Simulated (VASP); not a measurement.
Set up this calculation in VASP 6.6.1, as the native input.

* Task: single point
* Functional: PBE
* Potentials or basis: VASP PAW PBE potentials, release 64 (Nd, Zr_sv, S)
* Cutoff: 520 eV
* k mesh: 12 × 12 × 6
* Occupations: gaussian, width 0.1 eV
* Spin: no spin polarisation
* Dipole correction: no
* Further INCAR settings: ALGO = Normal; EDIFF = 1e-07; NBANDS = 27

The structure of NdZrS2 lies in POSCAR:

```
NdZrS2
1.0
    3.4954584913      0.0000000000      0.0000000000
   -1.7477292457      3.0271558514      0.0000000000
    0.0000000000      0.0000000000      7.1583110246
Nd Zr S
1 1 2
Direct
    0.6666666667      0.3333333333      0.5000000000
    0.6666666667      0.3333333333      0.0000000000
    0.3333333333      0.6666666667      0.2250835180
    0.3333333333      0.6666666667      0.7749164820
```

The input as run:

INCAR

```
  PREC = Accurate
  ENCUT = 520
  EDIFF = 1E-7
  ISMEAR = 0
  SIGMA = 0.1
  LREAL = False
  LASPH = True
  NELM = 60
  ALGO = Normal
  ISIF = 2
  LWAVE = False
  LCHARG = False
  GGA = PE
  NBANDS = 27
```

KPOINTS

```
Automatic mesh
0
Gamma
  12 12 6
```

Potentials or basis: VASP PAW PBE potentials, release 64 (Nd, Zr_sv, S).

Command:

```sh
$ cat potpaw_PBE.64/Nd/POTCAR potpaw_PBE.64/Zr_sv/POTCAR potpaw_PBE.64/S/POTCAR > POTCAR
$ mpirun -np 1 vasp_std > vasp.out
```

It gave:

```yaml
Pressure: 6.6 GPa
Largest_force: 0.285 eV/Å
Band_gap_on_the_k_mesh: zero (bands 19 and 20 overlap by 0.12 eV)
```

Caveat: the cell stands under pressure; spin-orbit coupling is left out, which moves the levels of the heavy elements; the run has no spin polarisation; semilocal functionals describe open f shells poorly, which spoils levels, moments and volumes.

Wall time 4.9 min on 1 thread of Intel(R) Xeon(R) 6975P-C (Granite Rapids), on a shared host, peak memory 0.32 GiB.
